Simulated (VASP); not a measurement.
# NbC (Niobocarbide) (Fm-3m) in VASP: a series of runs

NbC (Niobocarbide) is run at these levels: PBEsol+D4, PBEsol; tasks: relaxation of cell and atoms, single point.

Program: VASP 6.6.1. These are calculated values, not measurements. Logs are shortened: lines on timing, memory, paths and dates and some standing lists are left out, and cuts for length are marked.

**1. The cell of the first run**

It takes space group Fm-3m (No. 225, cubic). The conventional cell has a = 4.469 Å, b = 4.469 Å, c = 4.469 Å, α = 90.00°, β = 90.00°, γ = 90.00°. Within 3.0 Å of Nb (site symmetry m-3m) lie 6 C at 2.23 Å. Within 3.0 Å of C (site symmetry m-3m) lie 6 Nb at 2.23 Å.

**2. Relaxation of cell and atoms, PBEsol+D4**

INCAR

```
  ALGO = Normal
  EDIFF = 1E-7
  EDIFFG = -0.01
  ENCUT = 600
  GGA = PS
  GGA_COMPAT = F
  IBRION = 2
  ISIF = 3
  ISMEAR = -1
  IVDW = 13
  LASPH = T
  LCHARG = F
  LREAL = F
  LWAVE = F
  NELM = 120
  NELMIN = 4
  NSW = 80
  PREC = Accurate
  SIGMA = 0.05
```

KPOINTS

```
k-points
0
Gamma
  10 10 10
```

POSCAR

```
NbC
1.0
    0.0000000000      2.2345500000      2.2345500000
    2.2345500000      0.0000000000      2.2345500000
    2.2345500000      2.2345500000      0.0000000000
Nb C
1 1
Direct
    0.0000000000      0.0000000000      0.0000000000
    0.5000000000      0.5000000000      0.5000000000
```

Potentials or basis: VASP PAW PBE potentials, release 64 (Nb_sv, C).

Command:

```
$ cat potpaw_PBE.64/Nb_sv/POTCAR potpaw_PBE.64/C/POTCAR > POTCAR
$ mpirun -np 1 vasp_std > vasp.out
```

OUTCAR:

```text
EDIFF = 1E-7
   EDIFFG = -0.01
   ENCUT = 600
   GGA = PS
   IBRION = 2
   ISIF = 3
   ISMEAR = -1
   IVDW = 13
   LASPH = T
   LREAL = F
   NELM = 120
   NELMIN = 4
   NSW = 80
   PREC = Accurate

 ion  position               nearest neighbor table
   1  0.000  0.000  0.000-   2 2.23   2 2.23   2 2.23   2 2.23   2 2.23   2 2.23
   2  0.500  0.500  0.500-   1 2.23   1 2.23   1 2.23   1 2.23   1 2.23   1 2.23

  LATTYP: Found a face centered cubic cell.
 ALAT       =     4.4691000000

  Lattice vectors:

 A1 = (   0.0000000000,   2.2345500000,   2.2345500000)
 A2 = (   2.2345500000,   0.0000000000,   2.2345500000)
 A3 = (   2.2345500000,   2.2345500000,   0.0000000000)

Analysis of symmetry for initial positions (statically):
=====================================================================
 Subroutine PRICEL returns:
 Original cell was already a primitive cell.

 Routine SETGRP: Setting up the symmetry group for a
 face centered cubic supercell.

 Subroutine GETGRP returns: Found 48 space group operations
 (whereof 48 operations were pure point group operations)
 out of a pool of 48 trial point group operations.

The static configuration has the point symmetry O_h .

Analysis of symmetry for dynamics (positions and initial velocities):
=====================================================================
 Subroutine PRICEL returns:
 Original cell was already a primitive cell.

 Routine SETGRP: Setting up the symmetry group for a
 face centered cubic supercell.

 Subroutine GETGRP returns: Found 48 space group operations
 (whereof 48 operations were pure point group operations)
 out of a pool of 48 trial point group operations.

The dynamic configuration has the point symmetry O_h .

 Subroutine INISYM returns: Found 48 space group operations
 (whereof 48 operations are pure point group operations),
 and found     1 'primitive' translations

----------------------------------------------------------------------------------------

                                     Primitive cell

  volume of cell :      22.3152

  direct lattice vectors                    reciprocal lattice vectors
     0.000000000  2.234550000  2.234550000    -0.223758699  0.223758699  0.223758699
     2.234550000  0.000000000  2.234550000     0.223758699 -0.223758699  0.223758699
     2.234550000  2.234550000  0.000000000     0.223758699  0.223758699 -0.223758699

  length of vectors
     3.160130916  3.160130916  3.160130916     0.387561435  0.387561435  0.387561435

  position of ions in fractional coordinates (direct lattice)
     0.000000000  0.000000000  0.000000000
     0.500000000  0.500000000  0.500000000

  ion indices of the primitive-cell ions
   primitive index   ion index
                 1           1
                 2           2

----------------------------------------------------------------------------------------

 KPOINTS: k-points

Automatic generation of k-mesh.
 Grid dimensions read from file:
 generate k-points for:   10   10   10

 Generating k-lattice:

  Cartesian coordinates                     Fractional coordinates (reciprocal lattice)
    -0.022375870  0.022375870  0.022375870     0.100000000  0.000000000  0.000000000
     0.022375870 -0.022375870  0.022375870     0.000000000  0.100000000  0.000000000
     0.022375870  0.022375870 -0.022375870     0.000000000  0.000000000  0.100000000

  Length of vectors
     0.038756143  0.038756143  0.038756143

  Shift w.r.t. Gamma in fractional coordinates (k-lattice)
     0.000000000  0.000000000  0.000000000

 Subroutine IBZKPT returns following result:
 ===========================================

 Found     47 irreducible k-points:

 Following reciprocal coordinates:
            Coordinates               Weight
  0.000000  0.000000  0.000000      1.000000
  0.100000  0.000000  0.000000      8.000000
  0.200000  0.000000  0.000000      8.000000
  0.300000  0.000000  0.000000      8.000000
  0.400000  0.000000  0.000000      8.000000
  0.500000  0.000000  0.000000      4.000000
[... 16 lines left out ...]
  0.300000  0.300000  0.000000      6.000000
  0.400000  0.300000  0.000000     24.000000
 [... further k-points ...]
   k-points           NKPTS =     47   k-points in BZ     NKDIM =     47   number of bands    NBANDS=     12
   number of dos      NEDOS =    301   number of ions     NIONS =      2
   total plane-waves  NPLWV =  21952
   dimension x,y,z NGX =    28 NGY =   28 NGZ =   28
   dimension x,y,z NGXF=    56 NGYF=   56 NGZF=   56
   ions per type =               1   1
   NGX,Y,Z   is equivalent  to a cutoff of  14.73, 14.73, 14.73 a.u.
   NGXF,Y,Z  is equivalent  to a cutoff of  29.46, 29.46, 29.46 a.u.
 SYSTEM =  unknown system
   PREC   = accura    normal or accurate (medium, high low for compatibility)
   ISTART =      0    job   : 0-new  1-cont  2-samecut
   ICHARG =      2    charge: 1-file 2-atom 10-const
   ISPIN  =      1    spin polarized calculation?
   LNONCOLLINEAR =      F non collinear calculations
   LSORBIT =      F    spin-orbit coupling
   LASPH  =      T    aspherical Exc in radial PAW
   ENCUT  =  600.0 eV  44.10 Ry    6.64 a.u.   6.31  6.31  6.31*2*pi/ulx,y,z
   NELM   =    120;   NELMIN=  4; NELMDL= -5     # of ELM steps
   EDIFF  = 0.1E-06   stopping-criterion for ELM
   LREAL  =      F    real-space projection
   EDIFFG = -.1E-01   stopping-criterion for IOM
   NSW    =     80    number of steps for IOM
   IBRION =      2    ionic relax: 0-MD 1-quasi-New 2-CG
   NFREE  =      1    steps in history (QN), initial steepest desc. (CG)
   ISIF   =      3    stress and relaxation
   ISYM   =      2    0-nonsym 1-usesym 2-fastsym
   POTIM  = 0.5000    time-step for ionic-motion
   TEBEG  =    0.0;   TEEND  =   0.0 temperature during run
   PSTRESS=    0.0 pullay stress
   NELECT =      17.0000    total number of electrons
   NUPDOWN=      -1.0000    fix difference up-down
   EMIN   =  10.00;   EMAX   =-10.00  energy-range for DOS
   EFERMI =   0.00;   METHOD = LEGACY
   ISMEAR =    -1;   SIGMA  =   0.05  broadening in eV -4-tet -1-fermi 0-gaus
   EFERMI_NEDOS =   21; number of points for ismear=-14 and -15
   IALGO  =     38    algorithm
   IMIX   =      4    mixing-type and parameters
     AMIX     =   0.40;   BMIX     =  1.00
     AMIX_MAG =   1.60;   BMIX_MAG =  1.00
  volume/ion in A,a.u.               =      11.16        75.30
  Fermi-wavevector in a.u.,A,eV,Ry     =   1.495172  2.825465 30.416346  2.235538
  Thomas-Fermi vector in A             =   2.607351
   LORBIT       =      0    0 simple, 1 ext, 2 COOP (PROOUT), +10 PAW based schemes
   GGA     = PS    functional components
   LHFCALC =     F    Hartree Fock is set to
   AEXX    =    0.0000 exact exchange contribution
   IVDW    =    13    specifies the selected vdW correction
   LEPSILON=     F    determine dielectric tensor
   LRPA    =     F    only Hartree local field effects (RPA)
 conjugate gradient relaxation of ions
 non-spin polarized calculation
  energy-cutoff  :      600.00
  volume of cell :       22.32
 maximum number of plane-waves:       757
 NGX is ok and might be reduce to    28
   NGX = 13   NGY = 13   NGZ = 13

--------------------------------------- Ionic step        1  -------------------------------------------

 number of electron      17.0000001 magnetization

 Free energy of the ion-electron system (eV)
  ---------------------------------------------------
  ext. energy  EPLUGINS =         0.00000000
  ---------------------------------------------------
  free energy    TOTEN  =       -21.86712344 eV

  energy without entropy =      -21.86425068  energy(sigma->0) =      -21.86568706

------------------------ aborting loop because EDIFF is reached ----------------------------------------

  DFT-D4 for vdW energy calculation

  Edisp (eV):   -0.38614

  FORCE on cell =-STRESS in cart. coord.  units (eV):
  Direction    XX          YY          ZZ          XY          YZ          ZX
  --------------------------------------------------------------------------------------
  -------------------------------------------------------------------------------------
  Total      -1.04365    -1.04365    -1.04365     0.00000     0.00000     0.00000
  in kB     -74.93196   -74.93196   -74.93196     0.00000     0.00000     0.00000
  external pressure =      -74.93 kB  Pullay stress =        0.00 kB

 VOLUME and BASIS-vectors are now :
 -----------------------------------------------------------------------------
  energy-cutoff  :      600.00
  volume of cell :       22.32
      direct lattice vectors                 reciprocal lattice vectors
     0.000000000  2.234550000  2.234550000    -0.223758699  0.223758699  0.223758699
     2.234550000  0.000000000  2.234550000     0.223758699 -0.223758699  0.223758699
     2.234550000  2.234550000  0.000000000     0.223758699  0.223758699 -0.223758699
[... 41 lines left out ...]
 POSITION                                       TOTAL-FORCE (eV/Angst)
 -----------------------------------------------------------------------------------
      2.17830     -0.00000      2.17830        -0.000000      0.000000     -0.000000
      2.17830      2.17830      2.17830         0.000000     -0.000000      0.000000
 -----------------------------------------------------------------------------------
    total drift:                                0.000000      0.000000      0.000000

  FREE ENERGIE OF THE ION-ELECTRON SYSTEM (eV)
  ---------------------------------------------------
  free  energy   TOTEN  =       -22.2024886491 eV

  energy  without entropy=      -22.1998896061  energy(sigma->0) =      -22.20118913

--------------------------------------- Ionic step        3  -------------------------------------------

 number of electron      17.0000001 magnetization

 Free energy of the ion-electron system (eV)
  ---------------------------------------------------
  ext. energy  EPLUGINS =         0.00000000
  ---------------------------------------------------
  free energy    TOTEN  =       -21.87014395 eV

  energy without entropy =      -21.86736964  energy(sigma->0) =      -21.86875680

 E-fermi :  12.7459     XC(G=0): -13.3517

 val. band max:       12.6417902399   @ k =  -0.4000   0.4000   0.1000
 cond. band min:      12.9025560386   @ k =  -0.2000   0.2000   0.0000
 fundamental gap:      0.2607657987
 Fermi energy:        12.7458961848

 k-point     1 :       0.0000    0.0000    0.0000
  band No.  band energies     occupation
      1     -42.7863      2.00000
      2     -18.5025      2.00000
      3     -18.5025      2.00000
      4     -18.5025      2.00000
      5      -0.7354      2.00000
      6      11.4381      2.00000
      7      11.4381      2.00000
      8      11.4381      2.00000
      9      12.5999      1.89763
     10      12.5999      1.89763
     11      12.5999      1.89763
     12      13.1807      0.00033

 k-point     2 :       0.1000    0.0000    0.0000
  band No.  band energies     occupation
      1     -42.7749      2.00000
      2     -18.5973      2.00000
      3     -18.5112      2.00000
      4     -18.5112      2.00000
      5      -0.4721      2.00000
      6      10.4583      2.00000
      7      10.8365      2.00000
      8      10.8365      2.00000
      9      11.9600      2.00000
     10      11.9600      2.00000
     11      13.1032      0.00158
     12      14.9408      0.00000
[... 316 lines left out ...]
 k-point    24 :       0.4000    0.3000    0.0000
  band No.  band energies     occupation
      1     -42.6573      2.00000
      2     -19.1752      2.00000
      3     -18.7722      2.00000
      4     -18.7434      2.00000
      5       1.0349      2.00000
      6       7.5341      2.00000
      7       8.7352      2.00000
      8      10.4202      2.00000
      9      11.2685      2.00000
     10      15.0618      0.00000
     11      16.3478      0.00000
     12      16.5829      0.00000

 [... further k-points ...]

------------------------ aborting loop because EDIFF is reached ----------------------------------------

  DFT-D4 for vdW energy calculation

  Edisp (eV):   -0.39580

  FORCE on cell =-STRESS in cart. coord.  units (eV):
  Direction    XX          YY          ZZ          XY          YZ          ZX
  --------------------------------------------------------------------------------------
  -------------------------------------------------------------------------------------
  Total      -0.01951    -0.01951    -0.01951     0.00000     0.00000     0.00000
  in kB      -1.43395    -1.43395    -1.43395     0.00000     0.00000     0.00000
  external pressure =       -1.43 kB  Pullay stress =        0.00 kB

 VOLUME and BASIS-vectors are now :
 -----------------------------------------------------------------------------
  energy-cutoff  :      600.00
  volume of cell :       21.79
      direct lattice vectors                 reciprocal lattice vectors
     0.000000000  2.216996122  2.216996122    -0.225530390  0.225530390  0.225530390
     2.216996122 -0.000000000  2.216996122     0.225530390 -0.225530390  0.225530390
     2.216996122  2.216996122  0.000000000     0.225530390  0.225530390 -0.225530390

 POSITION                                       TOTAL-FORCE (eV/Angst)
 -----------------------------------------------------------------------------------
      0.00000      0.00000      0.00000         0.000000      0.000000      0.000000
      2.21700      2.21700      2.21700        -0.000000     -0.000000     -0.000000
 -----------------------------------------------------------------------------------
    total drift:                               -0.000000      0.000000      0.000000

  FREE ENERGIE OF THE ION-ELECTRON SYSTEM (eV)
  ---------------------------------------------------
  free  energy   TOTEN  =       -22.2659420040 eV

  energy  without entropy=      -22.2631676979  energy(sigma->0) =      -22.26455485

 reached required accuracy - stopping structural energy minimisation
```

Wall time 29 s (1 thread of Intel Xeon 6975P-C (Granite Rapids), shared host); peak memory 0.17 GiB.

What came out:

```
Free energy                            : -22.2659 eV
Relaxed volume                         : 10.90 Å³/atom
Relaxed cell                           : a = 3.135 Å, b = 3.135 Å, c = 3.135 Å, α = 60.00°, β = 60.00°, γ = 60.00°
Space group after relaxing (to 0.05 Å) : Fm-3m (No. 225)
Energy gained by relaxing              : 6.3 meV/atom
Ionic steps                            : 3
Pressure after relaxing                : -0.1 GPa
Dispersion energy per atom             : -0.198 eV
```

The path:
```csv
step,energy change (eV),largest force (eV/Å),pressure (GPa),volume (Å³)
1,0.0000,0.0000,-7.49,22.32
2,0.0508,0.0000,19.15,20.67
3,-0.0127,0.0000,-0.14,21.79
```

Final structure:
```
CELL_PARAMETERS angstrom
0.00000 2.21700 2.21700
2.21700 0.00000 2.21700
2.21700 2.21700 0.00000
ATOMIC_POSITIONS crystal
Nb 0.00000 0.00000 0.00000
C 0.50000 0.50000 0.50000
```

Caveat: the PAW data sets were made with another functional, which shifts forces and pressure a little; pairwise dispersion overbinds metals, which lowers pressure and volume.

**3. Single point, PBEsol**

This run uses another cell than the first one, of 10.49 Å³/atom, 0.940 times its volume.

INCAR

```
SYSTEM = NbC
PREC     = Accurate       ! precision mode
ENCUT    = 600            ! plane-wave cutoff, eV
EDIFF    = 1E-6           ! SCF threshold, eV
ISMEAR   = -1             ! smearing method
SIGMA    = 0.05           ! smearing width, eV
LREAL    = .FALSE.        ! projectors in reciprocal space
LASPH    = .TRUE.         ! aspherical terms in the spheres
NELM     = 120            ! most SCF steps
ALGO     = Normal         ! electronic algorithm
ISIF     = 2              ! what is computed and relaxed
LWAVE    = .FALSE.        ! write WAVECAR
LCHARG   = .FALSE.        ! write CHGCAR
GGA      = PS             ! functional
NBANDS   = 16             ! bands
GGA_COMPAT= .FALSE.
```

KPOINTS

```
Automatic mesh
0
G
  10 10 10
  0 0 0
```

POSCAR

```
NbC
1.0
    0.0000000000      2.1889341392      2.1889341392
    2.1889341392      0.0000000000      2.1889341392
    2.1889341392      2.1889341392      0.0000000000
Nb C
1 1
Direct
    0.0000000000      0.0000000000      0.0000000000
    0.5000000000      0.5000000000      0.5000000000
```

Potentials or basis: VASP PAW PBE potentials, release 64 (Nb_sv, C).

Command:

```
$ cat potpaw_PBE.64/Nb_sv/POTCAR potpaw_PBE.64/C/POTCAR > POTCAR
$ mpirun -np 1 vasp_std > vasp.out
```

Run time: 23 s. Hardware: 1 thread of Intel Xeon Platinum 8375C at 2.90GHz (Ice Lake), shared host; peak memory 0.17 GiB.

The run converged. Its results:

```
Free energy : -21.8195 eV
Pressure    : 16.7 GPa
```

Levels at points of the mesh, in eV from the Fermi level:
```tsv
k point	band 5	band 6	band 7	band 8	band 9	band 10	band 11	band 12	band 13	band 14
(0.00, 0.00, 0.00)	-13.68	-1.38	-1.38	-1.38	-0.18	-0.18	-0.18	0.47	0.47	8.44
(0.50, 0.00, 0.00)	-9.60	-7.91	-5.39	-5.39	2.44	2.44	4.00	5.98	9.76	9.76
(0.50, 0.50, 0.00)	-12.38	-4.51	-3.76	-1.22	-1.22	2.28	3.66	3.66	7.36	10.86
```

Caveat: the PAW data sets were made with another functional, which shifts forces and pressure a little.

(Part 1 of 2 ends here.)
